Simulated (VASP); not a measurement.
The system is Sn3O2.

```
Sn O
1.0
     3.10001    1.78979    5.64249
    -3.10001    1.78979    5.64249
     0.00000   -3.57959    5.64249
Sn O
6 4
Direct
  0.05625 0.44375 0.75000
  0.75000 0.05625 0.44375
  0.44375 0.75000 0.05625
  0.94375 0.55625 0.25000
  0.25000 0.94375 0.55625
  0.55625 0.25000 0.94375
  0.85218 0.85218 0.85218
  0.64782 0.64782 0.64782
  0.14782 0.14782 0.14782
  0.35218 0.35218 0.35218
```

```yaml
Program: VASP 6.6.1
Task: relaxation of cell and atoms
Functional: PBE
Potentials_or_basis: VASP PAW PBE potentials, release 64 (Sn_d, O)
Cutoff: 600 eV
k_mesh: 3 × 3 × 3
Occupations: gaussian, width 0.1 eV
Spin: no spin polarisation
```

At the start: pressure 4.7 GPa; volume 18.78 Å³/atom.

Question: Where does the relaxation end?

Answer: Over 33 steps the energy falls by 189.9 meV/atom and the volume is 19.28 Å³/atom (+2.6 %); space group R-3c (No. 167, to 0.1 Å) before and after.

The path:
```csv
step,energy change (eV),largest force (eV/Å),pressure (GPa),volume (Å³)
1,0.0000,0.8023,4.72,187.84
2,-0.3010,0.4959,-1.53,203.30
3,-0.3013,0.5064,-1.33,202.64
4,-0.4161,0.4106,-1.01,200.95
5,-0.6399,0.3009,0.00,195.93
6,-0.5626,0.3727,3.36,186.12
7,-0.7019,0.3433,0.99,192.21
8,-0.7429,0.1711,-1.43,197.25
9,-0.7460,0.2126,-0.95,196.20
10,-0.7880,0.1520,-0.46,193.09
11,-0.7915,0.1724,-0.25,191.93
12,-0.8313,0.1833,0.59,189.24
13,-0.8839,0.2223,3.70,181.21
14,-0.8885,0.2205,3.72,181.11
15,-0.9021,0.2127,3.81,180.82
16,-0.9276,0.1891,4.05,180.24
17,-0.9655,0.0962,4.75,179.04
18,-0.9199,0.4183,7.18,176.53
19,-0.9737,0.1293,5.23,178.39
20,-1.0356,0.1326,4.64,179.71
21,-1.1834,0.1684,3.12,183.67
22,-1.3594,0.3002,1.22,191.54
23,-1.3280,0.7813,0.22,207.02
24,-1.4094,0.4857,0.24,199.00
25,-1.5261,0.3990,-0.81,200.77
26,-1.6591,0.2976,-3.12,205.55
27,-1.7646,0.3302,-1.91,200.90
28,-1.7975,0.4025,-0.29,195.99
29,-1.7988,0.3848,-0.61,196.93
30,-1.8517,0.3021,-0.18,195.05
31,-1.8924,0.1515,0.77,191.47
32,-1.8975,0.0444,-0.38,193.34
33,-1.8986,0.0127,-0.05,192.78
```

Final structure:
```
Sn O
1.0
     2.82028    1.62829    6.99675
    -2.82028    1.62829    6.99675
     0.00000   -3.25658    6.99675
Sn O
6 4
Direct
  0.08405 0.41595 0.75000
  0.75000 0.08405 0.41595
  0.41595 0.75000 0.08405
  0.91595 0.58405 0.25000
  0.25000 0.91595 0.58405
  0.58405 0.25000 0.91595
  0.81214 0.81214 0.81214
  0.68786 0.68786 0.68786
  0.18786 0.18786 0.18786
  0.31214 0.31214 0.31214
```

Caveat: the k points lie up to 0.44 Å⁻¹ apart in the final cell, too coarse for converged energies and pressures of a metal; a cell axis changed by over 15 % at a fixed basis, so the end point is rough.

Timing: the PBE cell relaxation behind this (10 atoms in its input) needed 28 min on one MPI rank of Intel Xeon 6975P-C (Granite Rapids). Command: `mpirun -np 1 vasp_std > vasp.out`. The host was shared, so the time is rough.
